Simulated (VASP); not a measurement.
A run of VASP 6.6.1:

The input INCAR:

```
SYSTEM = Ge
PREC = Accurate
ENCUT = 520
EDIFF = 1E-6
ISMEAR = -1
SIGMA = 0.05
LREAL = .FALSE.
LASPH = .TRUE.
NELM = 100
ALGO = Normal
ISIF = 2
LWAVE = .FALSE.
LCHARG = .TRUE.
GGA = PS
LELF = .TRUE.
LVHAR = .TRUE.
NBANDS = 21
```

The input KPOINTS:

```
Automatic mesh
0
G
  11 11 11
  0 0 0
```

POSCAR

```
Ge
1.0
    0.0000000000      2.7721946000      2.8287700000
    2.7721946000      0.0000000000      2.8287700000
    2.7721946000      2.7721946000      0.0000000000
Ge
2
Direct
    0.5000000000      0.5000000000      0.5000000000
    0.7500000000      0.7500000000      0.7500000000
```

Potentials or basis: VASP PAW PBE potentials, release 64 (Ge_d).

Run with:

```bash
$ cat potpaw_PBE.64/Ge_d/POTCAR > POTCAR
$ mpirun -np 1 vasp_std > vasp.out
```

Hardware: 1 thread of Intel(R) Xeon(R) Platinum 8488C (Sapphire Rapids) (shared host).

Problem. How long does it take, and how much memory?

Solution. It took 73 s on 1 thread of Intel(R) Xeon(R) Platinum 8488C (Sapphire Rapids) (shared host), peak memory 0.22 GiB. Counts: scf iterations 12, k points 126.
